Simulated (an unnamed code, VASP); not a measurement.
# Two plane-wave programs on B

```xyz
3
Lattice="2.1473 -0.6283 0.2337 -1.5340 2.6695 -0.3925 0.2163 -1.6673 4.3982" Properties=species:S:1:pos:R:3 pbc="T T T"
B     0.2369    1.3013    1.3259
B     0.5927   -0.9275    2.9136
B     0.0000    0.0000    0.0000
```

Alike in both runs: functional PBE; k mesh 8 × 8 × 4; occupations gaussian, width 0.1 eV; no spin polarisation.

The unnamed code relaxed the structure, and its values are those at the end. VASP's run is a single point on that final structure, the one shown.

|  | VASP | unnamed code |
| --- | --- | --- |
| version | VASP 6.6.1 | unnamed code |
| potentials or method | VASP PAW PBE potentials, release 64 (B) | scalar-relativistic, plane waves, PAW |
| plane-wave cutoff (eV) | 520 | 420 |
| valence electrons in the cell | 9 | 9 |

|  | VASP | unnamed code | unnamed code less VASP |
| --- | --- | --- | --- |
| gap on the k mesh at the Fermi level (eV) | none | none | - |
| pressure (GPa) | 0.0 | 0.0 | -0.01 |

A gap of «none» marks a metal or a gap that the smearing closes. The functional is the same, so the differences come from potentials, cutoffs and numerics.

The k mesh is coarse, so the values compare programs but aren't converged.

Run times:

|  | unnamed code | VASP |
| --- | --- | --- |
| wall time | 157 s | not given |
| run on | 1 thread | 1 core |
| processor | Intel Xeon at 2.5 GHz (Skylake/Cascade Lake) | Intel Xeon 6975P-C (Granite Rapids) |
| launch command | `dft run input.yaml --threads 1 --pin off --max-ram 2560MiB --backend cpu --events-out ev --progress --plain --runs-dir out` | `mpirun -np 1 vasp_std > vasp.out` |

Each time is that of a single run on a shared host, so it is rough. The unnamed code's time covers its whole relaxation, of 36 steps. The unnamed code was a development build. These times show the scale of the cost.
